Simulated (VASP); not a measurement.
# Te2W in VASP: single point with PBE+D3(BJ)

Aim: the single point of Te2W with PBE+D3(BJ).

Program: VASP 6.6.1. These are calculated values, not measurements. Logs are shortened: lines on timing, memory, paths and dates and some standing lists are left out, and cuts for length are marked.

### Step 1. The cell of the first run

The cell holds a slab with vacuum, 3 atoms: a = 3.587 Å, b = 3.587 Å, c = 24.534 Å, α = 90.00°, β = 90.00°, γ = 120.00°.

### Step 2. Single point, PBE+D3(BJ)

The input, INCAR:

```
SYSTEM = Te2W
PREC = Accurate ; ENCUT = 400
EDIFF = 1E-6 ; ISMEAR = 0
SIGMA = 0.05 ; LREAL = .FALSE.
LASPH = .TRUE. ; NELM = 120
ALGO = Normal ; ISIF = 2
LWAVE = .FALSE. ; LCHARG = .TRUE.
LDIPOL = .TRUE. ; IDIPOL = 3
DIPOL = 0.5 0.5 0.530 ; GGA = PE
IVDW = 12 ; LELF = .TRUE.
LVHAR = .TRUE. ; LVACPOTAV = .TRUE.
NBANDS = 20 ; GGA_COMPAT = .FALSE.
NELMDL = -8
```

The input, KPOINTS:

```
Automatic mesh
0
G
  9 9 1
  0 0 0
```

The input, POSCAR:

```
Te2W
1.0
    3.5870749767      0.0000000000      0.0000000000
   -1.7935374884      3.1064980551      0.0000000000
    0.0000000000      0.0000000000     24.5340952159
W Te
1 2
Direct
    0.6666666667      1.3333333333      0.5302821316
    0.3333333333      0.6666666667      0.6046318434
    0.3333333333      0.6666666667      0.4559324198
```

Potentials or basis: VASP PAW PBE potentials, release 64 (W_sv, Te).

Run with:

```console
$ cat potpaw_PBE.64/W_sv/POTCAR potpaw_PBE.64/Te/POTCAR > POTCAR
$ mpirun -np 1 vasp_std > vasp.out
```

OUTCAR:

```text
SYSTEM = Te2W
   PREC = Accurate
   ENCUT = 400
   EDIFF = 1E-6
   ISMEAR = 0
   LREAL = .FALSE.
   LASPH = .TRUE.
   NELM = 120
   ISIF = 2
   GGA = PE
   IVDW = 12
   NELMDL = -8
 IVDW          = 12

 ion  position               nearest neighbor table
   1  0.667  0.333  0.530-   2 2.76   3 2.76   2 2.76   3 2.76   2 2.76   3 2.76
   2  0.333  0.667  0.605-   1 2.76   1 2.76   1 2.76   3 3.65
   3  0.333  0.667  0.456-   1 2.76   1 2.76   1 2.76   2 3.65

  LATTYP: Found a hexagonal cell.
 ALAT       =     3.5870749767
 C/A-ratio  =     6.8395824942

  Lattice vectors:

 A1 = (   3.5870749767,   0.0000000000,   0.0000000000)
 A2 = (  -1.7935374884,   3.1064980551,   0.0000000000)
 A3 = (   0.0000000000,   0.0000000000,  24.5340952159)

Analysis of symmetry for initial positions (statically):
=====================================================================
 Subroutine PRICEL returns:
 Original cell was already a primitive cell.

 Routine SETGRP: Setting up the symmetry group for a
 hexagonal supercell.

 Subroutine GETGRP returns: Found 12 space group operations
 (whereof  6 operations were pure point group operations)
 out of a pool of 24 trial point group operations.

The static configuration has the point symmetry C_3v.
 The point group associated with its full space group is D_3h.

Analysis of symmetry for dynamics (positions and initial velocities):
=====================================================================
 Subroutine PRICEL returns:
 Original cell was already a primitive cell.

 Routine SETGRP: Setting up the symmetry group for a
 hexagonal supercell.

 Subroutine GETGRP returns: Found 12 space group operations
 (whereof  6 operations were pure point group operations)
 out of a pool of 24 trial point group operations.

The dynamic configuration has the point symmetry C_3v.
 The point group associated with its full space group is D_3h.

 Subroutine INISYM returns: Found 12 space group operations
 (whereof  6 operations are pure point group operations),
 and found     1 'primitive' translations

----------------------------------------------------------------------------------------

                                     Primitive cell

  volume of cell :     273.3893

  direct lattice vectors                    reciprocal lattice vectors
     3.587074977  0.000000000  0.000000000     0.278778672  0.160952942  0.000000000
    -1.793537488  3.106498055  0.000000000     0.000000000  0.321905883  0.000000000
     0.000000000  0.000000000 24.534095216     0.000000000  0.000000000  0.040759604

  length of vectors
     3.587074977  3.587074977 24.534095216     0.321905883  0.321905883  0.040759604

  position of ions in fractional coordinates (direct lattice)
     0.666666667  0.333333333  0.530282132
     0.333333333  0.666666667  0.604631843
     0.333333333  0.666666667  0.455932420

  ion indices of the primitive-cell ions
   primitive index   ion index
                 1           1
                 2           2
                 3           3

----------------------------------------------------------------------------------------

 KPOINTS: Automatic mesh

Automatic generation of k-mesh.
 Grid dimensions read from file:
 generate k-points for:    9    9    1

 Generating k-lattice:

  Cartesian coordinates                     Fractional coordinates (reciprocal lattice)
     0.030975408  0.017883660  0.000000000     0.111111111  0.000000000  0.000000000
     0.000000000  0.035767320  0.000000000     0.000000000  0.111111111  0.000000000
     0.000000000  0.000000000  0.040759604     0.000000000  0.000000000  1.000000000

  Length of vectors
     0.035767320  0.035767320  0.040759604

  Shift w.r.t. Gamma in fractional coordinates (k-lattice)
     0.000000000  0.000000000  0.000000000

 Subroutine IBZKPT returns following result:
 ===========================================

 Found     12 irreducible k-points:

 Following reciprocal coordinates:
            Coordinates               Weight
  0.000000  0.000000  0.000000      1.000000
  0.111111  0.000000  0.000000      6.000000
  0.222222  0.000000  0.000000      6.000000
  0.333333  0.000000  0.000000      6.000000
  0.444444  0.000000  0.000000      6.000000
  0.111111  0.111111  0.000000      6.000000
  0.222222  0.111111  0.000000     12.000000
  0.333333  0.111111  0.000000     12.000000
  0.444444  0.111111  0.000000      6.000000
  0.222222  0.222222  0.000000      6.000000
  0.333333  0.222222  0.000000     12.000000
  0.333333  0.333333  0.000000      2.000000
   k-points           NKPTS =     12   k-points in BZ     NKDIM =     12   number of bands    NBANDS=     20
   number of dos      NEDOS =    301   number of ions     NIONS =      3
   total plane-waves  NPLWV =  92160
   dimension x,y,z NGX =    24 NGY =   24 NGZ =  160
   dimension x,y,z NGXF=    48 NGYF=   48 NGZF=  320
   ions per type =               1   2
   NGX,Y,Z   is equivalent  to a cutoff of  11.12, 11.12, 10.84 a.u.
   NGXF,Y,Z  is equivalent  to a cutoff of  22.25, 22.25, 21.68 a.u.
 SYSTEM =  Te2W
   PREC   = accura    normal or accurate (medium, high low for compatibility)
   ISTART =      0    job   : 0-new  1-cont  2-samecut
   ICHARG =      2    charge: 1-file 2-atom 10-const
   ISPIN  =      1    spin polarized calculation?
   LNONCOLLINEAR =      F non collinear calculations
   LSORBIT =      F    spin-orbit coupling
   LASPH  =      T    aspherical Exc in radial PAW
   ENCUT  =  400.0 eV  29.40 Ry    5.42 a.u.   5.85  5.85 40.01*2*pi/ulx,y,z
   NELM   =    120;   NELMIN=  2; NELMDL= -8     # of ELM steps
   EDIFF  = 0.1E-05   stopping-criterion for ELM
   LREAL  =      F    real-space projection
   EDIFFG = 0.1E-04   stopping-criterion for IOM
   NSW    =      0    number of steps for IOM
   IBRION =     -1    ionic relax: 0-MD 1-quasi-New 2-CG
   NFREE  =      0    steps in history (QN), initial steepest desc. (CG)
   ISIF   =      2    stress and relaxation
   ISYM   =      2    0-nonsym 1-usesym 2-fastsym
   POTIM  = 0.5000    time-step for ionic-motion
   TEBEG  =    0.0;   TEEND  =   0.0 temperature during run
   PSTRESS=    0.0 pullay stress
   NELECT =      26.0000    total number of electrons
   NUPDOWN=      -1.0000    fix difference up-down
   EMIN   =  10.00;   EMAX   =-10.00  energy-range for DOS
   EFERMI =   0.00;   METHOD = LEGACY
   ISMEAR =     0;   SIGMA  =   0.05  broadening in eV -4-tet -1-fermi 0-gaus
   EFERMI_NEDOS =   21; number of points for ismear=-14 and -15
   IALGO  =     38    algorithm
   IMIX   =      4    mixing-type and parameters
     AMIX     =   0.40;   BMIX     =  1.00
     AMIX_MAG =   1.60;   BMIX_MAG =  1.00
  volume/ion in A,a.u.               =      91.13       614.97
  Fermi-wavevector in a.u.,A,eV,Ry     =   0.747261  1.412118  7.597472  0.558398
  Thomas-Fermi vector in A             =   1.843274
   LORBIT       =      0    0 simple, 1 ext, 2 COOP (PROOUT), +10 PAW based schemes
   GGA     = PE    functional components
   LHFCALC =     F    Hartree Fock is set to
   AEXX    =    0.0000 exact exchange contribution
   IVDW    =    12    specifies the selected vdW correction
   LEPSILON=     F    determine dielectric tensor
   LRPA    =     F    only Hartree local field effects (RPA)
 non-spin polarized calculation
 Gauss-broadening in eV      SIGMA  =   0.05
  energy-cutoff  :      400.00
  volume of cell :      273.39
 maximum number of plane-waves:      4988
 NGX is ok and might be reduce to    24
   NGX = 11   NGY = 11   NGZ = 81

 dipolmoment           0.000000      0.000000     -0.000001 electrons x Angstroem

 number of electron      26.0000004 magnetization

 dipolmoment           0.000000      0.000000      0.000002 electrons x Angstroem

 Free energy of the ion-electron system (eV)
  ---------------------------------------------------
  ext. energy  EPLUGINS =         0.00000000
  ---------------------------------------------------
  free energy    TOTEN  =       -19.42422435 eV

  energy without entropy =      -19.42422435  energy(sigma->0) =      -19.42422435

 E-fermi :  -0.8215     XC(G=0):  -3.4160

 val. band max:       -1.2173215613   @ k =   0.3333   0.3333   0.0000
 cond. band min:      -0.2071500421   @ k =   0.3333   0.3333   0.0000
 fundamental gap:      1.0101715192
 Fermi energy:        -0.8215355834

 k-point     1 :       0.0000    0.0000    0.0000
  band No.  band energies     occupation
      1     -75.2428      2.00000
      2     -39.4237      2.00000
      3     -39.4040      2.00000
      4     -39.4040      2.00000
      5     -14.0749      2.00000
      6     -12.9541      2.00000
[... 12 lines left out ...]
     19       3.0703      0.00000
     20       3.5742      0.00000

 k-point     2 :       0.1111    0.0000    0.0000
  band No.  band energies     occupation
      1     -75.2425      2.00000
      2     -39.4217      2.00000
      3     -39.4141      2.00000
      4     -39.4065      2.00000
      5     -13.9052      2.00000
      6     -12.8436      2.00000
[... 12 lines left out ...]
     19       3.2757      0.00000
     20       3.8137      0.00000

 k-point     3 :       0.2222    0.0000    0.0000
  band No.  band energies     occupation
      1     -75.2417      2.00000
      2     -39.4395      2.00000
      3     -39.4166      2.00000
      4     -39.4126      2.00000
      5     -13.4263      2.00000
      6     -12.5345      2.00000
[... 12 lines left out ...]
     19       3.8471      0.00000
     20       4.3458      0.00000

 k-point     4 :       0.3333    0.0000    0.0000
  band No.  band energies     occupation
      1     -75.2408      2.00000
      2     -39.4683      2.00000
      3     -39.4195      2.00000
      4     -39.4109      2.00000
      5     -12.7520      2.00000
      6     -12.1125      2.00000
[... 153 lines left out ...]
 k-point    11 :       0.3333    0.2222    0.0000
  band No.  band energies     occupation
      1     -75.2399      2.00000
      2     -39.4769      2.00000
      3     -39.4444      2.00000
      4     -39.4055      2.00000
      5     -11.9379      2.00000
      6     -11.6169      2.00000
[... 12 lines left out ...]
     19       4.5952      0.00000
     20       5.5792      0.00000

 k-point    12 :       0.3333    0.3333    0.0000
  band No.  band energies     occupation
      1     -75.2398      2.00000
      2     -39.4686      2.00000
      3     -39.4589      2.00000
      4     -39.4045      2.00000
      5     -11.7671      2.00000
      6     -11.5113      2.00000
[... 12 lines left out ...]
     19       3.6146      0.00000
     20       5.7857      0.00000

------------------------ aborting loop because EDIFF is reached ----------------------------------------

 Edisp (eV)   -1.11590

 E8    (eV) :    -0.5577

  FORCE on cell =-STRESS in cart. coord.  units (eV):
  Direction    XX          YY          ZZ          XY          YZ          ZX
  --------------------------------------------------------------------------------------
  -------------------------------------------------------------------------------------
  Total      -2.12124    -2.12124    -1.51321     0.00000     0.00000     0.00000
  in kB     -12.43139   -12.43139    -8.86806     0.00000     0.00000     0.00000
  external pressure =      -11.24 kB  Pullay stress =        0.00 kB

 VOLUME and BASIS-vectors are now :
 -----------------------------------------------------------------------------
  energy-cutoff  :      400.00
  volume of cell :      273.39
      direct lattice vectors                 reciprocal lattice vectors
     3.587074977  0.000000000  0.000000000     0.278778672  0.160952942  0.000000000
    -1.793537488  3.106498055  0.000000000     0.000000000  0.321905883  0.000000000
     0.000000000  0.000000000 24.534095216     0.000000000  0.000000000  0.040759604

 POSITION                                       TOTAL-FORCE (eV/Angst)
 -----------------------------------------------------------------------------------
      1.79354      1.03550     13.00999         0.000000      0.000000      0.000000
     -0.00000      2.07100     14.83410         0.000000     -0.000000     -0.408286
     -0.00000      2.07100     11.18589        -0.000000     -0.000000      0.408286
 -----------------------------------------------------------------------------------
    total drift:                               -0.000000      0.000000      0.000079

  FREE ENERGIE OF THE ION-ELECTRON SYSTEM (eV)
  ---------------------------------------------------
  free  energy   TOTEN  =       -20.5401208798 eV

  energy  without entropy=      -20.5401208798  energy(sigma->0) =      -20.54012088

 vacuum level on the upper side and lower side of the slab         3.466         3.466
```

It took 88 s on 1 thread of Intel Xeon 8259CL, shared host; peak memory 0.3 GiB.

What came out:

| Property | Result |
| --- | --- |
| Free energy | -20.5401 eV |
| Largest force | 0.408 eV/Å |
| Band gap on the k mesh | 1.01 eV |
| Dispersion energy per atom | -0.372 eV |

Forces in eV/Å, atoms in the order of the input:
```
W    0.000  0.000  0.000
Te   0.000  0.000 -0.408
Te   0.000  0.000  0.408
```

Caveat: spin-orbit coupling is left out, which moves the levels of the heavy elements.
